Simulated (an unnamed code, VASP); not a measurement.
**BaCd3Se4: VASP beside the unnamed code**

INCAR

```
  ALGO = Normal
  EDIFF = 1E-7
  EDIFFG = -0.08
  ENCUT = 600
  GGA = PE
  IBRION = 2
  ISIF = 3
  ISMEAR = 0
  LASPH = T
  LCHARG = F
  LREAL = F
  LWAVE = F
  NELM = 100
  NSW = 36
  PREC = Accurate
  SIGMA = 0.15
```

Contents of KPOINTS:

```
k-points
0
Gamma
  3 3 2
```

POSCAR

```
BaCd3Se4
1.0
    5.7025536000      0.0000000000      0.0000000000
   -2.8512768000      4.9385562900      0.0000000000
    0.0000000000      0.0000000000      7.7050270100
Ba Cd Se
1 3 4
Direct
    0.0000000000      0.0000000000      0.0000000000
    0.3333333300      0.6666666700      0.5000000000
    0.6666666700      0.3333333300      0.5000000000
    0.0000000000      0.0000000000      0.5000000000
    0.3333333300      0.6666666700      0.7843703000
    0.3333333300      0.6666666700      0.2156297000
    0.6666666700      0.3333333300      0.2156297000
    0.6666666700      0.3333333300      0.7843703000
```

Input for the unnamed code:

```yaml
crystal:
  lattice:
    - [5.7025536, 0.0, 0.0]
    - [-2.8512768, 4.93855629, 0.0]
    - [0.0, 0.0, 7.70502701]
  atoms:
    - { symbol: Ba, position: [0.0, 0.0, 0.0] }
    - { symbol: Cd, position: [0.33333333, 0.66666667, 0.5] }
    - { symbol: Cd, position: [0.66666667, 0.33333333, 0.5] }
    - { symbol: Cd, position: [0.0, 0.0, 0.5] }
    - { symbol: Se, position: [0.33333333, 0.66666667, 0.7843703] }
    - { symbol: Se, position: [0.33333333, 0.66666667, 0.2156297] }
    - { symbol: Se, position: [0.66666667, 0.33333333, 0.2156297] }
    - { symbol: Se, position: [0.66666667, 0.33333333, 0.7843703] }
basis:
  ecutwfc: 420
kpoints:
  mp_grid: { grid: [3, 3, 2] }
hamiltonian:
  xc: pbe
scf:
  occupations: { method: gaussian, width: 0.15 }
  lower_state_search: "off"
output:
  forces: true
  stress: true
  eigenvalues: true
relax:
  adjacent_minimum: "off"
  f_tol: 0.08
  max_steps: 16
  cell: { stress_tol: 0.8 }
```

Alike in both runs: task relaxation of cell and atoms; functional PBE; k mesh 3 × 3 × 2; occupations gaussian, width 0.15 eV; no spin polarisation.

|  | VASP | unnamed code |
| --- | --- | --- |
| version | VASP 6.6.1 | unnamed code |
| potentials or method | VASP PAW PBE potentials, release 64 (Ba_sv, Cd, Se) | scalar-relativistic, plane waves, PAW |
| plane-wave cutoff (eV) | 600 | 420 |
| valence electrons in the cell | 70 | 134 |

|  | VASP | unnamed code | unnamed code less VASP |
| --- | --- | --- | --- |
| gap on the k mesh at the Fermi level, each at its own relaxed structure (eV) | none | none | - |
| relaxed volume (Å³/atom) | 29.88 | 29.61 | -0.271 |
| relaxed length of the cell vector where the two differ most in proportion (Å) | 8.404 | 8.369 | -0.0346 |

A gap of «none» marks a metal or a gap that the smearing closes. VASP's potentials hold 70 valence electrons a cell and the unnamed code's 134, so a difference there can come from the potentials and not from the codes.

The k mesh is coarse, so the values compare programs but aren't converged. Neither program's run includes spin-orbit coupling.

Time and hardware:

- unnamed code: 16 s of wall time on 1 thread of an AMD EPYC 9R45 (Zen 5), started by `dft run input.yaml --threads 1 --pin off --max-ram 2560MiB --backend cpu --events-out ev --progress --plain --runs-dir out`.

Each run was timed once on a host shared with other jobs, which can slow it. The unnamed code's time covers its whole relaxation, of 5 steps. The unnamed code was a development build.
